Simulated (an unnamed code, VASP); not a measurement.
**One calculation of Sc, two programs**

INCAR

```
SYSTEM = Sc
PREC = Accurate ; ENCUT = 500
EDIFF = 1E-6 ; ISMEAR = -1
SIGMA = 0.1 ; LREAL = .FALSE.
LASPH = .TRUE. ; NELM = 120
ALGO = Normal ; ISIF = 2
LWAVE = .FALSE. ; LCHARG = .TRUE.
LELF = .TRUE. ; LVHAR = .TRUE.
NBANDS = 18 ; GGA_COMPAT = .FALSE.
```

Contents of KPOINTS:

```
regular mesh
0
G
  2 2 1
  0 0 0
```

POSCAR

```
Sc
1.0
    3.2269060027      0.0000000000      0.0000000000
   -1.6134530014      2.7945825740      0.0000000000
    0.0000000000      0.0000000000      5.0094253455
Sc
2
Direct
    0.3333333333      0.6666666667      0.2500000000
    0.6666666667      0.3333333333      0.7500000000
```

Input for the unnamed code:

```yaml
crystal:
  lattice:
    - [3.2269060027, 0.0, 0.0]
    - [-1.6134530014, 2.794582574, 0.0]
    - [0.0, 0.0, 5.0094253455]
  atoms:
    - { symbol: Sc, position: [0.3333333333, 0.6666666667, 0.25] }
    - { symbol: Sc, position: [0.6666666667, 0.3333333333, 0.75] }
hamiltonian:
  xc: lda
  pseudopotentials:
    kind: paw
    paw:
      Sc: "pseudopotentials/Sc.paw"
basis:
  ecutwfc: 420
  fft_grid_basis: typed
kpoints:
  mp_grid: { grid: [2, 2, 1], shift: [0, 0, 0] }
magnetization:
  spin_polarized: false
scf:
  occupations: { method: fermi_dirac, width: 0.1 }
  lower_state_search: "off"
output:
  stress: true
```

Alike in both runs: task single point; functional LDA; k mesh 2 × 2 × 1; occupations fermi-dirac, width 0.1 eV; no spin polarisation.

|  | VASP | unnamed code |
| --- | --- | --- |
| version | VASP 6.6.1 | unnamed code |
| potentials or method | VASP PAW LDA potentials, release 64 (Sc_sv), cutoff 500 eV | plane waves (420 eV) with PAW, scalar-relativistic |
| valence electrons in the cell | 22 | 22 |

VASP gave:

| Property | Result |
| --- | --- |
| pressure (GPa) | -11.4 |
| traceless stress, the component that is largest in VASP (GPa) | -2.84 |

**Question.** What did the unnamed code give for the same quantities?

**Answer.** Pressure (GPa): -11.4; traceless stress, the component that is largest in VASP (GPa): -2.91.

LDA's correlation is that of Perdew and Zunger in VASP and of Perdew and Wang (1992) in the unnamed code.

The k mesh is coarse, so the values compare programs but aren't converged.

How long it took:

- unnamed code: 0.23 s of wall time on 2 threads of an Arm Neoverse V2, started by `dft run input.yaml --threads 2 --pin off --max-ram 5120MiB --backend cpu --events-out ev --progress --plain --runs-dir out`.

Each time is that of a single run on a host shared with other jobs, which can slow it. A time includes anything else that the run computed. The unnamed code was a development build. These times show the scale of the cost.
